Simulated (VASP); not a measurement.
Input of a VASP 6.6.1 run:

The input INCAR:

```
SYSTEM = Al2O3
PREC = Accurate
ENCUT = 600
EDIFF = 1E-6
ISMEAR = 0
SIGMA = 0.01
LREAL = .FALSE.
LASPH = .TRUE.
NELM = 120
ALGO = Normal
ISIF = 2
LWAVE = .FALSE.
LCHARG = .TRUE.
GGA = PS
LELF = .TRUE.
LVHAR = .TRUE.
NBANDS = 20
GGA_COMPAT = .FALSE.
```

KPOINTS

```
regular mesh
0
G
  4 4 4
  0 0 0
```

The input POSCAR:

```
Al2O3
1.0
    1.5008430000      0.8665120000      5.7667140000
   -1.5008430000      0.8665120000      5.7667140000
    0.0000000000     -1.7330250000      5.7667140000
Al O
2 3
Direct
    0.8070610000      0.8070610000      0.8070610000
    0.3067400000      0.3067400000      0.3067400000
    0.9718270000      0.9718270000      0.9718270000
    0.4178760000      0.4178760000      0.4178760000
    0.1934950000      0.1934950000      0.1934950000
```

Potentials or basis: VASP PAW PBE potentials, release 64 (Al, O).

The run is started by

```console
$ cat potpaw_PBE.64/Al/POTCAR potpaw_PBE.64/O/POTCAR > POTCAR
$ mpirun -np 1 vasp_std > vasp.out
```

What does it give for the band gap on the k mesh?

4.18 eV.

What does it give for the pressure?

2.5 GPa.

What does it give for the largest force?

0.054 eV/Å.

Stress tensor (GPa, compression positive):
```
3.21 0.00 0.00
0.00 3.21 0.00
0.00 0.00 1.04
```

Caveat: the k points lie up to 0.61 Å⁻¹ apart; the PAW data sets were made with another functional, which shifts forces and pressure a little.

The PBEsol single point behind this (5 atoms in its input) took 44 s on one MPI rank of Intel Xeon 8259CL. The host was shared with other jobs.
